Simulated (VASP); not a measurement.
A run of VASP 6.6.1:

The input INCAR:

```
PREC = Accurate
ENCUT = 600
EDIFF = 1E-6
ISMEAR = 0
SIGMA = 0.01
LREAL = False
LASPH = True
NELM = 120
ALGO = Normal
ISIF = 2
LWAVE = False
LCHARG = False
GGA = PE
NBANDS = 16
GGA_COMPAT = False
```

Contents of KPOINTS:

```
regular mesh
0
Gamma
  2 2 2
```

Contents of POSCAR:

```
CuCl
1.0
    0.0000000000      2.7325623600      2.7325623600
    2.7325623600      0.0000000000      2.7325623600
    2.7325623600      2.7325623600      0.0000000000
Cu Cl
1 1
Direct
    0.0000000000      0.0000000000      0.0000000000
    0.2500000000      0.2500000000      0.2500000000
```

Potentials or basis: VASP PAW PBE potentials, release 64 (Cu, Cl).

Launch:

```bash
$ cat potpaw_PBE.64/Cu/POTCAR potpaw_PBE.64/Cl/POTCAR > POTCAR
$ mpirun -np 1 vasp_std > vasp.out
```

Hardware: 1 thread of Intel Xeon 6975P-C, on a shared host.

Task: How long does it take, and how much memory?

Result: Run time: 5.5 s on 1 thread of Intel Xeon 6975P-C, with other jobs on the host, peak memory 0.17 GiB. Counts: scf iterations 14, k points 3.
